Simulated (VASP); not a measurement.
Cu, 2 atoms in the cell. It takes space group I4/mmm (No. 139, tetragonal). The conventional cell has a = 2.601 Å, b = 2.601 Å, c = 3.362 Å, α = 90.00°, β = 90.00°, γ = 90.00°. Within 3.4 Å of Cu (site symmetry 4/mmm) lie 14 Cu at 2.49 to 3.36 Å.  This cell differs from its parent crystal: uniaxial strain along c: -6.0 %, then relaxed in part.

| Item | Value |
| --- | --- |
| Program | VASP 6.6.1 |
| Task | single point |
| Functional | r2SCAN |
| Potentials or basis | VASP PAW PBE potentials, release 64 (Cu) |
| Cutoff | 520 eV |
| k mesh | 20 × 20 × 14 |
| Occupations | gaussian, width 0.1 eV |
| Spin | no spin polarisation |
| Dipole correction | no |
| Further INCAR settings | ALGO = Normal; EDIFF = 1e-06; NBANDS = 18 |

Potentials or basis: VASP PAW PBE potentials, release 64 (Cu).

Launch:

```bash
$ cat potpaw_PBE.64/Cu/POTCAR > POTCAR
$ cp INCAR.step1 INCAR
$ mpirun -np 1 vasp_std > vasp.out
$ cp INCAR.step2 INCAR
$ mpirun -np 1 vasp_std > vasp.out
```

Hardware: 1 thread of Intel(R) Xeon(R) Platinum 8488C (Sapphire Rapids) (shared host).

Estimate the wall time of this run.

Wall time 5.4 min on 1 thread of Intel(R) Xeon(R) Platinum 8488C (Sapphire Rapids), with other jobs on the host, peak memory 0.28 GiB. Counts: k points 528.
